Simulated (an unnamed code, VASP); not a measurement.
GaP: VASP beside the unnamed code

Contents of POSCAR:

```
GaP
1.0
    0.0000000000      2.7252500000      2.7933812500
    2.7252500000      0.0000000000      2.7933812500
    2.7252500000      2.7252500000      0.0000000000
Ga P
1 1
Direct
    0.0000000000      0.0000000000      0.0000000000
    0.7500000000      0.7500000000      0.7500000000
```

Contents of INCAR.step1:

```
SYSTEM = GaP
ALGO = Normal
EDIFF = 1E-4
ENCUT = 520
GGA = PE
ISMEAR = 0
LASPH = .TRUE.
LCHARG = .FALSE.
LREAL = .FALSE.
LWAVE = .TRUE.
NBANDS = 16
NELM = 80
PREC = Accurate
SIGMA = 0.05
```

Contents of INCAR.step2:

```
SYSTEM = GaP
ALGO = Normal
EDIFF = 1E-6
ENCUT = 520
ISIF = 2
ISMEAR = 0
ISTART = 1
LASPH = .TRUE.
LCHARG = .FALSE.
LMIXTAU = .TRUE.
LREAL = .FALSE.
LWAVE = .FALSE.
METAGGA = R2SCAN
NBANDS = 16
NELM = 80
PREC = Accurate
SIGMA = 0.05
```

Contents of KPOINTS:

```
k-points
0
G
  8 8 8
  0 0 0
```

Input for the unnamed code:

```yaml
crystal:
  lattice:
    - [0.0, 2.72525, 2.79338125]
    - [2.72525, 0.0, 2.79338125]
    - [2.72525, 2.72525, 0.0]
  atoms:
    - { symbol: Ga, position: [0.0, 0.0, 0.0] }
    - { symbol: P, position: [0.75, 0.75, 0.75] }
basis:
  ecutwfc: 500
kpoints:
  mp_grid: { grid: [8, 8, 8] }
hamiltonian:
  xc: r2scan
scf:
  occupations: { method: gaussian, width: 0.05 }
output:
  forces: true
  stress: true
  eigenvalues: true
```

Change from the starting cell: strain +0.000 along x and y, +0.025 along z, atoms carried along.

Alike in both runs: task single point; functional r2SCAN; k mesh 8 × 8 × 8; occupations gaussian, width 0.05 eV; no spin polarisation.

|  | VASP | unnamed code |
| --- | --- | --- |
| version | VASP 6.6.1 | unnamed code |
| potentials or method | VASP PAW PBE potentials, release 64 (Ga_d, P) | scalar-relativistic, plane waves, PAW |
| plane-wave cutoff (eV) | 520 | 500 |
| valence electrons in the cell | 18 | 18 |

VASP gave:

| Item | Value |
| --- | --- |
| gap on the k mesh at the Fermi level (eV) | 1.81 |
| least direct gap on the mesh (eV) | 2.07 |
| pressure (GPa) | -2.1 |
| traceless stress, the component that is largest in VASP (GPa) | -1.40 |

**Question.** Estimate the unnamed code's values.

**Answer.** gap on the k mesh at the Fermi level (eV): 1.80; least direct gap on the mesh (eV): 2.09; pressure (GPa): -2.0; traceless stress, the component that is largest in VASP (GPa): -1.40.

VASP's potentials were made for PBE, not for r2SCAN. The functional is the same, so the differences come from potentials, cutoffs and numerics.

Run times:

- unnamed code: 4.3 s of wall time on 2 threads of an Arm Neoverse V1, started by `dft run input.yaml --threads 2 --pin off --max-ram 5120MiB --backend cpu --events-out ev --progress --plain --runs-dir out`.

Each time is that of a single run on a shared host, so it is rough. A time includes anything else that the run computed. The unnamed code was a development build.
